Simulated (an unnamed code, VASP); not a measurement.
One calculation of Te2Mo, two programs

```
Te Mo
1.0
     3.52000    0.00000    0.00000
    -1.76000    3.04841    0.00000
     0.00000    0.00000   31.04000
Te Mo
2 1
Direct
  0.66667 0.33333 0.28992
  0.66667 0.33333 0.40660
  0.33333 0.66667 0.34826
```

Alike in both runs: task single point; functional r2SCAN; k mesh 12 × 12 × 1; occupations gaussian, width 0.01 eV; no spin polarisation.

```csv
,VASP,unnamed code
version,VASP 6.6.1,unnamed code
potentials or method,"VASP PAW PBE potentials, release 64 (Te, Mo_sv)","scalar-relativistic, plane waves, PAW"
plane-wave cutoff (eV),440,500
valence electrons in the cell,26,46
```

```tsv
	VASP	unnamed code	unnamed code less VASP
gap on the k mesh at the Fermi level (eV)	1.23	1.23	-0.002
least direct gap on the mesh (eV)	1.23	1.23	-0.002
```

VASP's potentials were made for PBE, not for r2SCAN. VASP's potentials hold 26 valence electrons a cell and the unnamed code's 46, so a difference there can come from the potentials and not from the codes.

Neither program's run includes spin-orbit coupling.

Run times:

|  | VASP | unnamed code |
| --- | --- | --- |
| wall time | not given | 16 s |
| run on | 1 core | 4 threads |
| processor | Intel Xeon 8259CL | Intel Xeon Platinum 8488C (Sapphire Rapids) |
| launch command | `mpirun -np 1 vasp_std > vasp.out` | `dft run input.yaml --threads 4 --pin off --max-ram 12288MiB --backend cpu --events-out ev --progress --plain --runs-dir out` |

Each time is that of a single run on a shared host, so it is rough. A time includes anything else that the run computed. The unnamed code was a development build. These times show the scale of the cost.
